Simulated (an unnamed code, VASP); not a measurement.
## Two plane-wave programs on NbH2

```xyz
3
Lattice="0.0000 2.3174 2.3174 2.3174 0.0000 2.3174 2.3174 2.3174 0.0000" Properties=species:S:1:pos:R:3 pbc="T T T"
Nb    0.0000    0.0000    0.0000
H     1.1587    1.1587    1.1587
H     3.4761    3.4761    3.4761
```

Alike in both runs: task single point; functional PBEsol; k mesh 16 × 16 × 16; occupations gaussian, width 0.15 eV; no spin polarisation.

```csv
,VASP,unnamed code
version,VASP 6.6.1,unnamed code
potentials or method,"VASP PAW PBE potentials, release 64 (Nb_sv, H)","scalar-relativistic, plane waves, PAW"
plane-wave cutoff (eV),520,520
valence electrons in the cell,15,15
```

|  | VASP | unnamed code | unnamed code less VASP |
| --- | --- | --- | --- |
| gap on the k mesh at the Fermi level (eV) | none | none | - |
| pressure (GPa) | -12.9 | -12.6 | +0.34 |

VASP's potentials were made for PBE, not for PBEsol. A gap of «none» marks a metal or a gap that the smearing closes.

Run times:

|  | VASP | unnamed code |
| --- | --- | --- |
| wall time | not given | 5 s |
| run on | 1 core | 1 thread |
| processor | Intel Xeon 6975P-C (Granite Rapids) | Arm Neoverse N1 |
| launch command | `mpirun -np 1 vasp_std > vasp.out` | `dft run input.yaml --threads 1 --pin off --max-ram 2048MiB --backend cpu --events-out ev --progress --plain --runs-dir out` |

Each run was timed once on a host shared with other jobs, which can slow it. A run may also have computed things that aren't shown. The unnamed code was a development build. These times show the scale of the cost.
